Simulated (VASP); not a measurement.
# TePbS4 (P-6m2) in VASP: single point with PBE

Aim: the single point of TePbS4 with PBE.

All numbers are computed with VASP 6.6.1; they aren't measurements. Logs are shortened: lines on timing, memory, paths and dates and some standing lists are left out, and cuts for length are marked.

## Step 1: The cell of the first run

The structure is hexagonal, space group P-6m2 (No. 187). The conventional cell has a = 4.733 Å, b = 4.733 Å, c = 10.250 Å, α = 90.00°, β = 90.00°, γ = 120.00°. Within 3.2 Å of Te (site symmetry -6m2) lie 5 S at 2.41 to 2.73 Å. Within 3.6 Å of Pb (site symmetry -6m2) lie 5 S at 2.72 to 2.73 Å. Within 3.2 Å of S (site symmetry 3m) lie 1 Te at 2.41 Å and 1 Pb at 2.72 Å. Within 3.7 Å of S (site symmetry -6m2) lie 3 Te at 2.73 Å and 6 S at 3.64 Å. S (site symmetry -6m2) has 3 Pb at 2.73 Å within 3.6 Å.

The cell was generated, and may not be a known phase.

## Step 2: Single point, PBE

INCAR

```
PREC = Accurate ; ENCUT = 500
EDIFF = 1E-6 ; ISMEAR = 0
SIGMA = 0.15 ; LREAL = False
LASPH = True ; NELM = 120
ALGO = Normal ; ISIF = 2
LWAVE = False ; LCHARG = False
GGA = PE ; NBANDS = 31
GGA_COMPAT = False
```

KPOINTS

```
regular mesh
0
Gamma
  3 3 2
```

POSCAR

```
TePbS4
1.0
    4.7325307043      0.0000000000      0.0000000000
   -2.3662653521      4.0984918141      0.0000000000
    0.0000000000      0.0000000000     10.2496075848
Te Pb S
1 1 4
Direct
    0.0000000000      0.0000000000      0.5000000000
    0.0000000000      0.0000000000      0.0000000000
    0.0000000000      0.0000000000      0.2652890642
    0.0000000000      0.0000000000      0.7347109358
    0.3333333333      0.6666666667      0.5000000000
    0.6666666667      0.3333333333      0.0000000000
```

Potentials or basis: VASP PAW PBE potentials, release 64 (Te, Pb_d, S).

Launch:

```
cat potpaw_PBE.64/Te/POTCAR potpaw_PBE.64/Pb_d/POTCAR potpaw_PBE.64/S/POTCAR > POTCAR
mpirun -np 1 vasp_std > vasp.out
```

OUTCAR:

```text
PREC = Accurate
   ENCUT = 500
   EDIFF = 1E-6
   ISMEAR = 0
   LREAL = False
   LASPH = True
   NELM = 120
   ISIF = 2
   GGA = PE

 ion  position               nearest neighbor table
   1  0.000  0.000  0.500-   3 2.41   4 2.41   5 2.73   5 2.73   5 2.73
   2  0.000  0.000  0.000-   3 2.72   4 2.72   6 2.73   6 2.73   6 2.73
   3  0.000  0.000  0.265-   1 2.41   2 2.72
   4  0.000  0.000  0.735-   1 2.41   2 2.72
   5  0.333  0.667  0.500-   1 2.73   1 2.73   1 2.73
   6  0.667  0.333  0.000-   2 2.73   2 2.73   2 2.73

  LATTYP: Found a hexagonal cell.
 ALAT       =     4.7325307043
 C/A-ratio  =     2.1657773029

  Lattice vectors:

 A1 = (   4.7325307043,   0.0000000000,   0.0000000000)
 A2 = (  -2.3662653521,   4.0984918141,   0.0000000000)
 A3 = (   0.0000000000,   0.0000000000,  10.2496075848)

Analysis of symmetry for initial positions (statically):
=====================================================================
 Subroutine PRICEL returns:
 Original cell was already a primitive cell.

 Routine SETGRP: Setting up the symmetry group for a
 hexagonal supercell.

 Subroutine GETGRP returns: Found 12 space group operations
 (whereof 12 operations were pure point group operations)
 out of a pool of 24 trial point group operations.

The static configuration has the point symmetry D_3h.

Analysis of symmetry for dynamics (positions and initial velocities):
=====================================================================
 Subroutine PRICEL returns:
 Original cell was already a primitive cell.

 Routine SETGRP: Setting up the symmetry group for a
 hexagonal supercell.

 Subroutine GETGRP returns: Found 12 space group operations
 (whereof 12 operations were pure point group operations)
 out of a pool of 24 trial point group operations.

The dynamic configuration has the point symmetry D_3h.

 Subroutine INISYM returns: Found 12 space group operations
 (whereof 12 operations are pure point group operations),
 and found     1 'primitive' translations

----------------------------------------------------------------------------------------

                                     Primitive cell

  volume of cell :     198.8038

  direct lattice vectors                    reciprocal lattice vectors
     4.732530704  0.000000000  0.000000000     0.211303436  0.121996096  0.000000000
    -2.366265352  4.098491814  0.000000000     0.000000000  0.243992192  0.000000000
     0.000000000  0.000000000 10.249607585     0.000000000  0.000000000  0.097564711

  length of vectors
[... 75 lines left out ...]
   IBRION =     -1    ionic relax: 0-MD 1-quasi-New 2-CG
   NFREE  =      0    steps in history (QN), initial steepest desc. (CG)
   ISIF   =      2    stress and relaxation
   ISYM   =      2    0-nonsym 1-usesym 2-fastsym
   POTIM  = 0.5000    time-step for ionic-motion
   TEBEG  =    0.0;   TEEND  =   0.0 temperature during run
   PSTRESS=    0.0 pullay stress
   NELECT =      44.0000    total number of electrons
   NUPDOWN=      -1.0000    fix difference up-down
   EMIN   =  10.00;   EMAX   =-10.00  energy-range for DOS
   EFERMI =   0.00;   METHOD = LEGACY
   ISMEAR =     0;   SIGMA  =   0.15  broadening in eV -4-tet -1-fermi 0-gaus
   EFERMI_NEDOS =   21; number of points for ismear=-14 and -15
   IALGO  =     38    algorithm
   IMIX   =      4    mixing-type and parameters
     AMIX     =   0.40;   BMIX     =  1.00
     AMIX_MAG =   1.60;   BMIX_MAG =  1.00
  volume/ion in A,a.u.               =      33.13       223.60
  Fermi-wavevector in a.u.,A,eV,Ry     =   0.990264  1.871327 13.342172  0.980622
  Thomas-Fermi vector in A             =   2.121921
   LORBIT       =      0    0 simple, 1 ext, 2 COOP (PROOUT), +10 PAW based schemes
   GGA     = PE    functional components
   LHFCALC =     F    Hartree Fock is set to
   AEXX    =    0.0000 exact exchange contribution
   IVDW    =     0    specifies the selected vdW correction
   LEPSILON=     F    determine dielectric tensor
   LRPA    =     F    only Hartree local field effects (RPA)
 non-spin polarized calculation
 Gauss-broadening in eV      SIGMA  =   0.15
  energy-cutoff  :      500.00
  volume of cell :      198.80
 maximum number of plane-waves:      5059
 NGX is ok and might be reduce to    36

 number of electron      44.0000005 magnetization

 Free energy of the ion-electron system (eV)
  ---------------------------------------------------
  ext. energy  EPLUGINS =         0.00000000
  ---------------------------------------------------
  free energy    TOTEN  =       -20.64369746 eV

  energy without entropy =      -20.55661235  energy(sigma->0) =      -20.60015490

 E-fermi :   1.7870     XC(G=0):  -7.8332

 val. band max:        1.7513457649   @ k =   0.3333   0.3333   0.5000
 cond. band min:       1.8072210882   @ k =   0.3333   0.3333   0.5000
 fundamental gap:      0.0558753233
 Fermi energy:         1.7870135834

 k-point     1 :       0.0000    0.0000    0.0000
  band No.  band energies     occupation
      1     -14.7502      2.00000
      2     -14.6057      2.00000
      3     -14.6057      2.00000
      4     -14.5518      2.00000
      5     -14.5518      2.00000
      6     -12.5381      2.00000
[... 193 lines left out ...]
     30       7.4268      0.00000
     31       8.6325      0.00000

------------------------ aborting loop because EDIFF is reached ----------------------------------------

  FORCE on cell =-STRESS in cart. coord.  units (eV):
  Direction    XX          YY          ZZ          XY          YZ          ZX
  --------------------------------------------------------------------------------------
  -------------------------------------------------------------------------------------
  Total        0.0530598      0.0530598     -0.3250062      0.0000000      0.0000000      0.0000000
  in kB        0.4276135      0.4276135     -2.6192531      0.0000000      0.0000000      0.0000000
  external PRESSURE =      -0.5880087 kB  Pullay stress =       0.0000000 kB

 VOLUME and BASIS-vectors are now :
 -----------------------------------------------------------------------------
  energy-cutoff  :      500.00
  volume of cell :      198.80
      direct lattice vectors                 reciprocal lattice vectors
     4.732530704  0.000000000  0.000000000     0.211303436  0.121996096  0.000000000
    -2.366265352  4.098491814  0.000000000     0.000000000  0.243992192  0.000000000
     0.000000000  0.000000000 10.249607585     0.000000000  0.000000000  0.097564711

 POSITION                                       TOTAL-FORCE (eV/Angst)
 -----------------------------------------------------------------------------------
      0.00000      0.00000      5.12480         0.000000      0.000000      0.000000
      0.00000      0.00000      0.00000         0.000000     -0.000000      0.000000
      0.00000      0.00000      2.71911         0.000000     -0.000000      0.061048
      0.00000      0.00000      7.53050         0.000000     -0.000000     -0.061048
     -0.00000      2.73233      5.12480        -0.000000     -0.000000      0.000000
      2.36627      1.36616      0.00000        -0.000000     -0.000000      0.000000
 -----------------------------------------------------------------------------------
    total drift:                               -0.000000      0.000000      0.000000

  FREE ENERGIE OF THE ION-ELECTRON SYSTEM (eV)
  ---------------------------------------------------
  free  energy   TOTEN  =       -20.6436974619 eV

  energy  without entropy=      -20.5566123465  energy(sigma->0) =      -20.60015490
```

stdout:

```text
POSCAR found type information on POSCAR TePbS
 POSCAR found :  3 types and       6 ions
 scaLAPACK will be used
 LDA part: xc-table for (Slater+PW92), standard interpolation
 POSCAR, INCAR and KPOINTS ok, starting setup
 FFT: planning ... GRIDC
 FFT: planning ... GRID_SOFT
 FFT: planning ... GRID
 WAVECAR not read
 entering main loop
```

Run time: 51 s. Hardware: 1 thread of Intel Xeon (Emerald Rapids), shared host; peak memory 0.31 GiB.

Results:

```yaml
Free_energy: -20.6437 eV
Pressure: -0.1 GPa
Largest_force: 0.061 eV/Å
Band_gap_on_the_k_mesh: zero (bands 22 and 23 overlap by 0.28 eV)
```

Forces on the atoms (eV/Å):
```
Te   0.000  0.000  0.000
Pb   0.000  0.000  0.000
S    0.000  0.000  0.061
S    0.000  0.000 -0.061
S    0.000  0.000  0.000
S    0.000  0.000  0.000
```

Caveat: the k points lie up to 0.51 Å⁻¹ apart; semilocal functionals underestimate gaps, and a narrow one can read as zero; spin-orbit coupling is left out, which moves the levels of the heavy elements.

The gap in the log of VASP goes by the Fermi energy; the results here count the filled bands.